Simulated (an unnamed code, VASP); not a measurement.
# One calculation of Fe, two programs

INCAR

```
SYSTEM = Fe
PREC = Accurate
ENCUT = 520
EDIFF = 1E-6
ISMEAR = -1
SIGMA = 0.1
LREAL = .FALSE.
LASPH = .TRUE.
NELM = 150
ALGO = Normal
ISIF = 2
LWAVE = .FALSE.
LCHARG = .FALSE.
ISPIN = 2
MAGMOM = 2.5 2.5 2.5 2.5
LORBIT = 11
LMAXMIX = 4
LDIPOL = .TRUE.
IDIPOL = 3
DIPOL = 0.5 0.5 0.500
GGA = PE
NBANDS = 28
```

File KPOINTS:

```
regular mesh
0
G
  11 11 1
  0 0 0
```

Contents of POSCAR:

```
Fe
1.0
    4.0041382849      0.0000000000      0.0000000000
   -2.0020691424      3.4676854750      0.0000000000
    0.0000000000      0.0000000000     13.2543000000
Fe
4
Direct
    0.0000000000      0.0000000000      0.4149582288
    0.3333333333      0.6666666667      0.4852979736
    0.6666666667      0.3333333333      0.5147020123
    0.0000000000      0.0000000000      0.5850417712
```

Input for the unnamed code:

```yaml
crystal:
  lattice:
    - [4.0041382849, 0.0, 0.0]
    - [-2.0020691424, 3.467685475, 0.0]
    - [0.0, 0.0, 13.2543]
  atoms:
    - { symbol: Fe, position: [0.0, 0.0, 0.4149582288], spin: 2.5 }
    - { symbol: Fe, position: [0.3333333333, 0.6666666667, 0.4852979736], spin: 2.5 }
    - { symbol: Fe, position: [0.6666666667, 0.3333333333, 0.5147020123], spin: 2.5 }
    - { symbol: Fe, position: [0.0, 0.0, 0.5850417712], spin: 2.5 }
magnetization:
  spin_polarized: true
kpoints:
  mp_grid: { grid: [11, 11, 1] }
scf:
  occupations: { method: fermi_dirac, width: 0.1 }
hamiltonian:
  xc: pbe
  pseudopotentials: { kind: paw }
output:
  forces: true
  stress: true
  eigenvalues: true
efield:
  axis: 3
  amplitude: 0
  dipole_correction: true
```

Alike in both runs: task single point; functional PBE; k mesh 11 × 11 × 1; occupations fermi-dirac, width 0.1 eV; collinear spin.

```csv
,VASP,unnamed code
version,VASP 6.6.1,unnamed code
potentials or method,"VASP PAW PBE potentials, release 64 (Fe)","PAW with the unnamed code's default frozen-core files, scalar-relativistic"
plane-wave cutoff (eV),520,420
valence electrons in the cell,32,64
```

|  | VASP | unnamed code | unnamed code less VASP |
| --- | --- | --- | --- |
| rms of the force components (eV/Å) | 0.019 | 0.001 | -0.0184 |
| net moment per atom (μB) | 2.70 | 2.69 | -0.005 |
| size of the moment on the site where the two differ most (μB) | 2.91 | 2.84 | -0.062 |

Site moments also hang on the region over which each program counts them. Atom by atom the forces differ by 0.018 eV/Å (rms over components). VASP's potentials hold 32 valence electrons a cell and the unnamed code's 64, so a difference there can come from the potentials and not from the codes. The unnamed code's warnings: vacuum density over bound.

How long it took:

- unnamed code: 9.5 s of wall time on 2 threads of an Intel Xeon 6975P-C (Granite Rapids), started by `dft run input.yaml --threads 2 --pin off --max-ram 6144MiB --backend cpu --events-out ev --progress --plain --runs-dir out`.

Each run was timed once on a host shared with other jobs, which can slow it. A run may also have computed things that aren't shown. The unnamed code was a development build.
